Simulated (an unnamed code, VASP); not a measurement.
Nb3Te8Mo in VASP and in the unnamed code

```
Nb Te Mo
1.0
     3.63374    0.00000    0.00000
    -1.81687    3.14691    0.00000
     0.00000    0.00000   29.58072
Nb Te Mo
3 8 1
Direct
  0.00000 0.00000 0.75016
  0.00000 0.00000 0.24984
  0.00000 0.00000 0.50000
  0.66667 0.33333 0.93914
  0.66667 0.33333 0.18666
  0.66667 0.33333 0.43678
  0.66667 0.33333 0.68692
  0.33333 0.66667 0.81334
  0.33333 0.66667 0.06086
  0.33333 0.66667 0.31308
  0.33333 0.66667 0.56322
  0.00000 0.00000 0.00000
```

Alike in both runs: task relaxation of cell and atoms; functional PBE; k mesh 12 × 12 × 2; occupations gaussian, width 0.1 eV; no spin polarisation.

|  | VASP | unnamed code |
| --- | --- | --- |
| version | VASP 6.6.1 | unnamed code |
| potentials or method | VASP PAW PBE potentials, release 64 (Nb_sv, Te, Mo_sv) | scalar-relativistic, plane waves, PAW |
| plane-wave cutoff (eV) | 500 | 420 |
| valence electrons in the cell | 101 | 181 |

|  | VASP | unnamed code | unnamed code less VASP |
| --- | --- | --- | --- |
| gap on the k mesh at the Fermi level, each at its own relaxed structure (eV) | none | none | - |
| relaxed volume (Å³/atom) | 28.30 | 28.71 | +0.410 |
| relaxed length of the cell vector where the two differ most in proportion (Å) | 29.496 | 29.927 | +0.4307 |

A gap of «none» marks a metal or a gap that the smearing closes. VASP's potentials hold 101 valence electrons a cell and the unnamed code's 181, so a difference there can come from the potentials and not from the codes.

Spin-orbit coupling is off throughout.

Time and hardware:

- unnamed code: 5.3 min of wall time on 4 threads of an Intel Xeon at 2.7 GHz, started by `dft run input.yaml --threads 4 --pin off --max-ram 8192MiB --backend cpu --events-out ev --progress --plain --runs-dir out`.

Each run was timed once on a host shared with other jobs, which can slow it. The unnamed code's time covers its whole relaxation, of 7 steps. The unnamed code was a development build.
